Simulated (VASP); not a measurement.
The system is Mg2ZnS3.

```
Mg Zn S
1.0
     5.07622    0.00000    0.00000
     0.00000    5.07622    0.00000
     0.00000    0.00000    5.20146
Mg Zn S
2 1 3
Direct
  0.50000 0.00000 0.50000
  0.00000 0.50000 0.50000
  0.50000 0.50000 0.00000
  0.50000 0.00000 0.00000
  0.00000 0.50000 0.00000
  0.00000 0.00000 0.00000
```

The cell was generated, and may not be a known phase.

- Program: VASP 6.6.1
- Task: relaxation of cell and atoms
- Functional: PBE
- Potentials or basis: VASP PAW PBE potentials, release 64 (Mg, Zn, S)
- Cutoff: 600 eV
- k mesh: 3 × 3 × 3
- Occupations: gaussian, width 0.15 eV
- Spin: no spin polarisation

At the start: pressure -1.8 GPa; volume 22.34 Å³/atom.

Task: Where does the relaxation end?

Result: Over 14 steps the energy falls by 22.8 meV/atom and the volume is 22.31 Å³/atom (-0.1 %); space group P4/mmm (No. 123, to 0.1 Å) before and after.

Step by step:
```tsv
step	energy change (eV)	largest force (eV/Å)	pressure (GPa)	volume (Å³)
1	0.0000	0.0000	-1.77	134.03
2	-0.0479	0.0000	-0.24	129.30
3	-0.0531	0.0000	0.48	127.38
4	-0.0684	0.0000	0.41	127.64
5	-0.0995	0.0000	0.70	128.27
6	0.0008	0.0000	3.48	128.89
7	-0.1064	0.0000	0.92	128.40
8	-0.1067	0.0000	1.92	128.73
9	-0.1139	0.0000	1.27	128.55
10	-0.1146	0.0000	1.58	128.65
11	-0.1251	0.0000	1.17	130.43
12	-0.1282	0.0000	0.79	132.34
13	-0.1351	0.0000	0.31	133.18
14	-0.1366	0.0000	-0.06	133.85
```

Final structure:
```
CELL_PARAMETERS angstrom
5.31987 0.00000 0.00000
0.00000 5.31987 0.00000
0.00000 0.00000 4.72941
ATOMIC_POSITIONS crystal
Mg 0.50000 0.00000 0.50000
Mg 0.00000 0.50000 0.50000
Zn 0.50000 0.50000 0.00000
S 0.50000 0.00000 0.00000
S 0.00000 0.50000 0.00000
S 0.00000 0.00000 0.00000
```

Caveat: the k points lie up to 0.44 Å⁻¹ apart in the final cell.

Time and hardware: the PBE cell relaxation behind this (6 atoms in its input) took 4.4 min of wall time on one MPI rank of Intel Xeon 8481C. Command: `mpirun -np 1 vasp_std > vasp.out`. The host was shared with other jobs.
